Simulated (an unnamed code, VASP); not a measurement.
## Two plane-wave programs on AlNi2

```
Al Ni
1.0
     3.86803   -2.18138    0.00000
     3.86803    2.18138    0.00000
     0.00000    0.00000    4.15716
Al Ni
2 4
Direct
  0.19628 0.80372 0.25000
  0.80372 0.19628 0.75000
  0.50983 0.15405 0.25000
  0.84595 0.49017 0.25000
  0.15405 0.50983 0.75000
  0.49017 0.84595 0.75000
```

Alike in both runs: task single point; functional PBE; k mesh 10 × 10 × 10; occupations gaussian, width 0.1 eV; no spin polarisation.

|  | VASP | unnamed code |
| --- | --- | --- |
| version | VASP 6.6.1 | unnamed code |
| potentials or method | VASP PAW PBE potentials, release 64 (Al, Ni) | scalar-relativistic, plane waves, PAW |
| plane-wave cutoff (eV) | 520 | 420 |
| valence electrons in the cell | 46 | 78 |

VASP gave:

- gap on the k mesh at the Fermi level (eV): none
- pressure (GPa): 0.1
- traceless stress, the component that is largest in VASP (GPa): 0.11
- rms of the force components (eV/Å): 0.006

Q: Estimate the unnamed code's values.

A: gap on the k mesh at the Fermi level (eV): none; pressure (GPa): 0.0; traceless stress, the component that is largest in VASP (GPa): -0.01; rms of the force components (eV/Å): 0.001.

Atom by atom the forces differ by 0.007 eV/Å (rms over components). A gap of «none» marks a metal or a gap that the smearing closes. VASP's potentials hold 46 valence electrons a cell and the unnamed code's 78, so a difference there can come from the potentials and not from the codes.

Run times:

- unnamed code: 44 s of wall time on 4 threads of an Arm Neoverse V1, started by `dft run input.yaml --threads 4 --pin off --max-ram 8192MiB --backend cpu --events-out ev --progress --plain --runs-dir out`.

Each run was timed once on a shared host, so it is rough. A time includes anything else that the run computed. The unnamed code was a development build.
